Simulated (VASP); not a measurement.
# Ti8O17 (a cell with a defect) in VASP: notebook, part 2 of 2

VASP 6.6.1.

### Step 3. Single point, PBE

Contents of INCAR:

```
PREC = Accurate ; ENCUT = 520
EDIFF = 1E-6 ; ISMEAR = -1
SIGMA = 0.01 ; LREAL = F
LASPH = T ; NELM = 120
ALGO = Normal ; ISIF = 2
LWAVE = F ; LCHARG = F
GGA = PE ; NBANDS = 117
GGA_COMPAT = F
```

Contents of KPOINTS:

```
Automatic mesh
0
Gamma
  1 1 1
  0.25 0.25 0.25
```

Contents of POSCAR:

```
Ti8O17
1.0
    0.0000000000     -7.5970067500      0.0000000000
    7.5970067500      0.0000000000      0.0000000000
   -1.8992516900      1.8992516900      4.8515712600
Ti O
8 17
Direct
    0.0145589527      0.0089351588     -0.0432431039
    0.3963507272      0.1263117411      0.5055065398
    0.0029122558      0.5232616684      0.0084098528
    0.3823813737      0.6246170411      0.5023277758
    0.5123430902      0.0024335788     -0.0050393983
    0.8775769592      0.1290309611      0.4716921338
    0.4998561951      0.5044876245      0.0015784577
    0.8771498822      0.6247140133      0.4958966634
    0.4997193895      0.2324579448      0.9184183353
    0.1273164465      0.0738969862      0.4133401104
    0.2865486490      0.0185637614      0.0907073145
    0.3956847738      0.3972043197      0.5861713345
    0.4820764863      0.7296227979      0.9126338175
    0.1086299391      0.6197879685      0.4189162420
    0.2776032933      0.5367124483      0.0920299788
    0.4274728987      0.8988361761      0.5932381173
    0.9786664700      0.2578138790      0.9806076722
    0.6138710258      0.1120539121      0.4091971227
    0.7883726285      0.0239943423      0.0831823297
    0.9005271842      0.4022430409      0.5865242099
    0.9879622123      0.7358022415      0.9046613488
    0.6052345254      0.5887268397      0.4099645029
    0.7757277516      0.5435456490      0.0880646655
    0.8751775178      0.8982523953      0.5771128259
    0.1188619164      0.1725062020      0.7434748057
```

Potentials or basis: VASP PAW PBE potentials, release 64 (Ti_sv, O).

The run is started by

```console
cat potpaw_PBE.64/Ti_sv/POTCAR potpaw_PBE.64/O/POTCAR > POTCAR
mpirun -np 1 vasp_std > vasp.out
```

OUTCAR:

```text
PREC = Accurate
   ENCUT = 520
   EDIFF = 1E-6
   ISMEAR = -1
   LREAL = F
   LASPH = T
   NELM = 120
   ISIF = 2
   GGA = PE

 ion  position               nearest neighbor table
   1  0.015  0.009  0.957-  17 1.88  24 1.88  11 1.93  21 1.99  19 2.06  10 2.25  25 2.28
   2  0.396  0.126  0.506-  18 1.90  10 1.93  16 1.94  12 1.95   9 2.00  11 2.01
   3  0.003  0.523  0.008-  21 1.88  23 1.92  15 1.97  17 1.97  14 1.99  20 2.05
   4  0.382  0.625  0.502-  22 1.92  12 1.93  14 1.97  16 1.97  13 1.99  15 1.99
   5  0.512  0.002  0.995-   9 1.93  16 1.95  11 1.95  13 1.96  19 1.98  18 2.01
   6  0.878  0.129  0.472-  25 1.87  19 1.89  18 1.91  20 1.94  24 2.03  10 2.05
   7  0.500  0.504  0.002-  15 1.91  13 1.93   9 1.96  23 1.98  22 1.99  12 2.02
   8  0.877  0.625  0.496-  20 1.91  14 1.94  22 1.95  24 1.97  23 1.98  21 1.99
   9  0.500  0.232  0.918-   5 1.93   7 1.96   2 2.00
  10  0.127  0.074  0.413-  25 1.75   2 1.93   6 2.05   1 2.25
  11  0.287  0.019  0.091-   1 1.93   5 1.95   2 2.01
  12  0.396  0.397  0.586-   4 1.93   2 1.95   7 2.02
  13  0.482  0.730  0.913-   7 1.93   5 1.96   4 1.99
  14  0.109  0.620  0.419-   8 1.94   4 1.97   3 1.99
  15  0.278  0.537  0.092-   7 1.91   3 1.97   4 1.99
  16  0.427  0.899  0.593-   2 1.94   5 1.95   4 1.97
  17  0.979  0.258  0.981-   1 1.88  25 1.91   3 1.97
  18  0.614  0.112  0.409-   2 1.90   6 1.91   5 2.01
  19  0.788  0.024  0.083-   6 1.89   5 1.98   1 2.06
  20  0.901  0.402  0.587-   8 1.91   6 1.94   3 2.05
  21  0.988  0.736  0.905-   3 1.88   8 1.99   1 1.99
  22  0.605  0.589  0.410-   4 1.92   8 1.95   7 1.99
  23  0.776  0.544  0.088-   3 1.92   7 1.98   8 1.98
  24  0.875  0.898  0.577-   1 1.88   8 1.97   6 2.03
  25  0.119  0.173  0.743-  10 1.75   6 1.87  17 1.91   1 2.28

  LATTYP: Found a base centered monoclinic cell.
 ALAT       =    10.7437899793
 B/A-ratio  =     1.0000000000
 C/A-ratio  =     0.5161543360
 COS(beta)  =    -0.4843512549

  Lattice vectors:

 A1 = (   0.0000000000,  -7.5970067500,   0.0000000000)
 A2 = (   7.5970067500,   0.0000000000,   0.0000000000)
 A3 = (  -1.8992516900,   1.8992516900,   4.8515712600)

Analysis of symmetry for initial positions (statically):
=====================================================================
 Subroutine PRICEL returns:
 Original cell was already a primitive cell.

 Routine SETGRP: Setting up the symmetry group for a
 base centered monoclinic supercell.

 Subroutine GETGRP returns: Found  1 space group operations
 (whereof  1 operations were pure point group operations)
 out of a pool of  4 trial point group operations.

The static configuration has the point symmetry C_1 .

Analysis of symmetry for dynamics (positions and initial velocities):
=====================================================================
 Subroutine PRICEL returns:
 Original cell was already a primitive cell.

 Routine SETGRP: Setting up the symmetry group for a
 base centered monoclinic supercell.

 Subroutine GETGRP returns: Found  1 space group operations
 (whereof  1 operations were pure point group operations)
 out of a pool of  4 trial point group operations.

The dynamic configuration has the point symmetry C_1 .

 Subroutine INISYM returns: Found  1 space group operations
 (whereof  1 operations are pure point group operations),
[... 91 lines left out ...]

 Subroutine IBZKPT returns following result:
 ===========================================

 Found      1 irreducible k-points:

 Following reciprocal coordinates:
            Coordinates               Weight
  0.250000  0.250000  0.250000      2.000000
   k-points           NKPTS =      1   k-points in BZ     NKDIM =      1   number of bands    NBANDS=    117
   number of dos      NEDOS =    301   number of ions     NIONS =     25
   total plane-waves  NPLWV = 151200
   dimension x,y,z NGX =    60 NGY =   60 NGZ =   42
   dimension x,y,z NGXF=   120 NGYF=  120 NGZF=   84
   ions per type =               8  17
   NGX,Y,Z   is equivalent  to a cutoff of  13.13, 13.13, 12.59 a.u.
   NGXF,Y,Z  is equivalent  to a cutoff of  26.26, 26.26, 25.18 a.u.
 SYSTEM =  unknown system
   PREC   = accura    normal or accurate (medium, high low for compatibility)
   ISTART =      0    job   : 0-new  1-cont  2-samecut
   ICHARG =      2    charge: 1-file 2-atom 10-const
   ISPIN  =      1    spin polarized calculation?
   LNONCOLLINEAR =      F non collinear calculations
   LSORBIT =      F    spin-orbit coupling
   LASPH  =      T    aspherical Exc in radial PAW
   ENCUT  =  520.0 eV  38.22 Ry    6.18 a.u.  14.13 14.13 10.31*2*pi/ulx,y,z
   NELM   =    120;   NELMIN=  2; NELMDL= -5     # of ELM steps
   EDIFF  = 0.1E-05   stopping-criterion for ELM
   LREAL  =      F    real-space projection
   EDIFFG = 0.1E-04   stopping-criterion for IOM
   NSW    =      0    number of steps for IOM
   IBRION =     -1    ionic relax: 0-MD 1-quasi-New 2-CG
   NFREE  =      0    steps in history (QN), initial steepest desc. (CG)
   ISIF   =      2    stress and relaxation
   ISYM   =      2    0-nonsym 1-usesym 2-fastsym
   POTIM  = 0.5000    time-step for ionic-motion
   TEBEG  =    0.0;   TEEND  =   0.0 temperature during run
   PSTRESS=    0.0 pullay stress
   NELECT =     198.0000    total number of electrons
   NUPDOWN=      -1.0000    fix difference up-down
   EMIN   =  10.00;   EMAX   =-10.00  energy-range for DOS
   EFERMI =   0.00;   METHOD = LEGACY
   ISMEAR =    -1;   SIGMA  =   0.01  broadening in eV -4-tet -1-fermi 0-gaus
   EFERMI_NEDOS =   21; number of points for ismear=-14 and -15
   IALGO  =     38    algorithm
   IMIX   =      4    mixing-type and parameters
     AMIX     =   0.40;   BMIX     =  1.00
     AMIX_MAG =   1.60;   BMIX_MAG =  1.00
  volume/ion in A,a.u.               =      11.20        75.58
  Fermi-wavevector in a.u.,A,eV,Ry     =   1.458503  2.756172 28.942747  2.127232
  Thomas-Fermi vector in A             =   2.575180
   LORBIT       =      0    0 simple, 1 ext, 2 COOP (PROOUT), +10 PAW based schemes
   GGA     = PE    functional components
   LHFCALC =     F    Hartree Fock is set to
   AEXX    =    0.0000 exact exchange contribution
   IVDW    =     0    specifies the selected vdW correction
   LEPSILON=     F    determine dielectric tensor
   LRPA    =     F    only Hartree local field effects (RPA)
 non-spin polarized calculation
  energy-cutoff  :      520.00
  volume of cell :      280.01
 maximum number of plane-waves:      7534
 NGX is ok and might be reduce to    56

 number of electron     197.9999999 magnetization

 Free energy of the ion-electron system (eV)
  ---------------------------------------------------
  ext. energy  EPLUGINS =         0.00000000
  ---------------------------------------------------
  free energy    TOTEN  =      -217.78493510 eV

  energy without entropy =     -217.78493510  energy(sigma->0) =     -217.78493510

 E-fermi :   3.7927     XC(G=0): -10.7947

 val. band max:        3.4181898084   @ k =   0.2500   0.2500   0.2500
 cond. band min:       5.8689648227   @ k =   0.2500   0.2500   0.2500
 fundamental gap:      2.4507750143
 Fermi energy:         3.7926553980

 k-point     1 :       0.2500    0.2500    0.2500
  band No.  band energies     occupation
      1     -53.0400      2.00000
      2     -53.0345      2.00000
      3     -53.0296      2.00000
      4     -53.0112      2.00000
      5     -53.0079      2.00000
      6     -52.9901      2.00000
[... 103 lines left out ...]
    110       6.8489      0.00000
    111       6.8637      0.00000
 [bands above 111 left out]

------------------------ aborting loop because EDIFF is reached ----------------------------------------

  FORCE on cell =-STRESS in cart. coord.  units (eV):
  Direction    XX          YY          ZZ          XY          YZ          ZX
  --------------------------------------------------------------------------------------
  -------------------------------------------------------------------------------------
  Total        6.7088943      7.0693360      6.4909882      1.2374378     -1.8799725     -0.9514392
  in kB       38.3878766     40.4503018     37.1410318      7.0805424    -10.7570859     -5.4440758
  external PRESSURE =      38.6597368 kB  Pullay stress =       0.0000000 kB

 VOLUME and BASIS-vectors are now :
 -----------------------------------------------------------------------------
  energy-cutoff  :      520.00
  volume of cell :      280.01
      direct lattice vectors                 reciprocal lattice vectors
     0.000000000 -7.597006750  0.000000000     0.000000000 -0.131630790  0.051529698
     7.597006750  0.000000000  0.000000000     0.131630790  0.000000000  0.051529698
    -1.899251690  1.899251690  4.851571260     0.000000000  0.000000000  0.206118790

 POSITION                                       TOTAL-FORCE (eV/Angst)
 -----------------------------------------------------------------------------------
     -1.74924      1.70652      4.64177        -0.035694      0.010338      0.058643
     -0.00049     -2.05099      2.45250         0.003856      0.005054     -0.004378
      3.95925     -0.00615      0.04080        -0.020430     -0.013442     -0.014435
      3.79117     -1.95091      2.43708         0.006134      0.010700      0.001339
     -1.87119     -2.00259      4.82712        -0.005801     -0.000543      0.010922
      0.08439     -5.77110      2.28845        -0.000468      0.055602     -0.015375
[... 17 lines left out ...]
      5.72795     -5.55265      2.79990         0.009450      0.016191     -0.063853
     -0.10152      0.50905      3.60702        -0.003424     -0.067393      0.081991
 -----------------------------------------------------------------------------------
    total drift:                                0.000566      0.000564     -0.000924

  FREE ENERGIE OF THE ION-ELECTRON SYSTEM (eV)
  ---------------------------------------------------
  free  energy   TOTEN  =      -217.7849351044 eV

  energy  without entropy=     -217.7849351044  energy(sigma->0) =     -217.78493510
```

It took 1.9 min on 1 thread of Intel Xeon (Emerald Rapids), shared host; peak memory 0.36 GiB.

Results:

* Free energy: -217.7849 eV
* Pressure: 3.9 GPa
* Largest force: 0.106 eV/Å

Forces on the atoms (eV/Å):
```
Ti  -0.036  0.010  0.059
Ti   0.004  0.005 -0.004
Ti  -0.020 -0.013 -0.014
Ti   0.006  0.011  0.001
Ti  -0.006 -0.001  0.011
Ti   0.000  0.056 -0.015
Ti  -0.009 -0.012 -0.008
Ti   0.010  0.002 -0.003
O    0.007 -0.004  0.022
O   -0.007  0.005 -0.025
O   -0.005 -0.007 -0.007
O   -0.006  0.004 -0.019
O    0.008  0.001  0.023
O    0.003 -0.004  0.025
O    0.002  0.018 -0.021
O   -0.007 -0.006 -0.030
O    0.034  0.015  0.010
O    0.002 -0.010  0.018
O    0.000 -0.022 -0.052
O   -0.015  0.000 -0.007
O    0.032 -0.002  0.021
O   -0.006 -0.010  0.023
O    0.003  0.015 -0.024
O    0.009  0.016 -0.064
O   -0.003 -0.067  0.082
```

Stress tensor (GPa, compression positive):
```
 3.84  0.71 -0.54
 0.71  4.05 -1.08
-0.54 -1.08  3.71
```

Caveat: the k points lie up to 1.28 Å⁻¹ apart, too coarse for converged energies, forces and pressures.

### Step 4. Single point, PBE

Contents of INCAR:

```
SYSTEM = Ti8O17
PREC = Accurate ; ENCUT = 520
EDIFF = 1E-6 ; ISMEAR = -1
SIGMA = 0.01 ; LREAL = .False.
LASPH = .True. ; NELM = 120
ALGO = Normal ; ISIF = 2
LWAVE = .False. ; LCHARG = .False.
GGA = PE ; NELECT = 200.0
NBANDS = 117 ; GGA_COMPAT = .False.
```

KPOINTS is that of step 3.

Contents of POSCAR:

```
Ti8O17
1.0
    0.0000000000     -7.5970067500      0.0000000000
    7.5970067500      0.0000000000      0.0000000000
   -1.8992516900      1.8992516900      4.8515712600
Ti O
8 17
Direct
   -0.0051510871     -0.0078465350     -0.0109139451
    0.3412236360      0.1222601059      0.5167403131
   -0.0018284774      0.4937607397     -0.0015263646
    0.3841105343      0.6375662959      0.5184747592
    0.5095848197      0.0234180038      0.0590035599
    0.9245046155      0.1183494821      0.5076020321
    0.4951416357      0.5048939422      0.0006446915
    0.8733771295      0.6068665778      0.4944451807
    0.4984336021      0.2466875089      0.9539952151
    0.0903503473     -0.0378756473      0.3377561447
    0.2683320933      0.0621334999      0.1104323153
    0.4344053026      0.4173652297      0.6068921017
    0.4703698179      0.7455713513      0.9379095849
    0.1036005050      0.5842742030      0.4165227733
    0.2756953073      0.5467576030      0.1143246250
    0.4082680135      0.9107922793      0.6184857578
    0.9683478940      0.2318191900      0.9284162663
    0.6025053626      0.0951241536      0.4280558960
    0.7834461659      0.0365897902      0.1048790986
    0.8610925787      0.3896128880      0.5719674087
    0.9834115655      0.7113600482      0.8870476804
    0.6048665651      0.6228277015      0.4187774560
    0.7749102347      0.5413709336      0.0874192234
    0.9039426249      0.8960877138      0.5976112492
    0.1626843244      0.2633354077      0.6420514999
```

The run is started by

```console
cat potpaw_PBE.64/Ti_sv/POTCAR potpaw_PBE.64/O/POTCAR > POTCAR
mpirun -np 1 vasp_std > vasp.out
```

It took 1.7 min on 1 thread of Intel Xeon (Emerald Rapids), shared host; peak memory 0.36 GiB.

Results (log left out):

```yaml
Free_energy: -208.7756 eV
Largest_force: 0.097 eV/Å
```

Forces in eV/Å, atoms in the order of the input:
```
Ti   0.003 -0.009 -0.025
Ti   0.033 -0.071 -0.002
Ti   0.000 -0.015 -0.007
Ti   0.019  0.020  0.005
Ti  -0.002 -0.018 -0.063
Ti  -0.008  0.087 -0.015
Ti   0.014 -0.008  0.010
Ti   0.042  0.009 -0.007
O   -0.010 -0.001  0.001
O   -0.062 -0.008  0.020
O    0.019 -0.004 -0.022
O   -0.040 -0.015 -0.031
O   -0.007  0.004  0.009
O   -0.004 -0.023  0.024
O    0.004  0.000 -0.012
O   -0.027 -0.012  0.012
O   -0.018  0.006  0.008
O   -0.004 -0.023  0.094
O    0.001  0.043 -0.028
O   -0.037  0.019 -0.009
O    0.026 -0.001  0.031
O    0.010 -0.003  0.007
O    0.012  0.037 -0.015
O   -0.029  0.004 -0.041
O    0.066 -0.017  0.054
```

Levels at points of the mesh, in eV from the Fermi level:
```csv
k point,band 97,band 98,band 99,band 100,band 101,band 102,band 103,band 104
"(0.25, 0.25, 0.25)",-0.85,-0.72,-0.47,-0.32,2.13,2.31,2.39,2.48
```

Caveat: the k points lie up to 1.28 Å⁻¹ apart, too coarse for converged energies, forces and pressures; the cell carries a net charge on a neutralising background, which shifts energy and pressure; the cell is charged against a uniform background, so pressure and absolute levels hang on convention.
